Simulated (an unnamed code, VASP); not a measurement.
One calculation of YFeS2, two programs

File INCAR:

```
SYSTEM = YFeS2
PREC     = Accurate       ! precision mode
ENCUT    = 600            ! plane-wave cutoff, eV
EDIFF    = 1E-7           ! SCF threshold, eV
ISMEAR   = -1             ! smearing method
SIGMA    = 0.012          ! smearing width, eV
LREAL    = .False.        ! projectors in reciprocal space
LASPH    = .True.         ! aspherical terms in the spheres
NELM     = 100            ! most SCF steps
ALGO     = Normal         ! electronic algorithm
ISIF     = 3              ! what is computed and relaxed
LWAVE    = .False.        ! write WAVECAR
LCHARG   = .False.        ! write CHGCAR
GGA      = PS             ! functional
IBRION   = 2              ! ionic algorithm
NSW      = 60             ! ionic steps
EDIFFG   = -0.01          ! ionic threshold
```

File KPOINTS:

```
Automatic mesh
0
Gamma
  4 4 4
  0 0 0
```

The input POSCAR:

```
YFeS2
1.0
    0.0000000000      0.0000000000      5.6011164600
    6.4827731800      0.0000000000      0.0000000000
    3.2413865900      5.6166745000     -2.8005577200
S Y Fe
4 2 2
Direct
    0.8650000000      0.0850000000      0.2300000000
    0.6350000000      0.9150000000      0.7700000000
    0.1350000000      0.3150000000      0.7700000000
    0.3650000000      0.6850000000      0.2300000000
    0.2800000000      0.7200000000      0.5600000000
    0.7200000000      0.2800000000      0.4400000000
    0.0000000000      0.0000000000      0.0000000000
    0.5000000000      0.0000000000      0.0000000000
```

Input for the unnamed code:

```yaml
crystal:
  lattice:
    - [0.0, 0.0, 5.60111646]
    - [6.48277318, 0.0, 0.0]
    - [3.24138659, 5.6166745, -2.80055772]
  atoms:
    - { symbol: S, position: [0.865, 0.085, 0.23] }
    - { symbol: S, position: [0.635, 0.915, 0.77] }
    - { symbol: S, position: [0.135, 0.315, 0.77] }
    - { symbol: S, position: [0.365, 0.685, 0.23] }
    - { symbol: "Y", position: [0.28, 0.72, 0.56] }
    - { symbol: "Y", position: [0.72, 0.28, 0.44] }
    - { symbol: Fe, position: [0.0, 0.0, 0.0] }
    - { symbol: Fe, position: [0.5, 0.0, 0.0] }
  symmetry: { tolerance: 0.0003 }
kpoints:
  mp_grid: { grid: [4, 4, 4], shift: [0, 0, 0] }
magnetization:
  spin_polarized: false
scf:
  occupations: { method: fermi_dirac, width: 0.012 }
hamiltonian:
  pseudopotentials: { kind: paw }
  xc: pbesol
basis:
  ecutwfc: 420
output:
  forces: true
  stress: true
  eigenvalues: true
relax:
  max_steps: 40
  cell: {}
```

Alike in both runs: task relaxation of cell and atoms; functional PBEsol; k mesh 4 × 4 × 4; occupations fermi-dirac, width 0.012 eV; no spin polarisation.

|  | VASP | unnamed code |
| --- | --- | --- |
| version | VASP 6.6.1 | unnamed code |
| potentials or method | VASP PAW PBE potentials, release 64 (S, Y_sv, Fe), cutoff 600 eV | PAW plane waves |
| valence electrons in the cell | 62 | 78 |

|  | VASP | unnamed code | unnamed code less VASP |
| --- | --- | --- | --- |
| gap on the k mesh at the Fermi level, each at its own relaxed structure (eV) | none | none | - |
| relaxed volume (Å³/atom) | 21.69 | 21.65 | -0.040 |
| relaxed cell length with the largest relative difference (Å) | 5.010 | 5.006 | -0.0041 |

VASP's potentials were made for PBE, not for PBEsol. A gap of «none» marks a metal or a gap that the smearing closes. VASP's potentials hold 62 valence electrons a cell and the unnamed code's 78, so a difference there can come from the potentials and not from the codes. The unnamed code's warnings: structure snapped to symmetry.
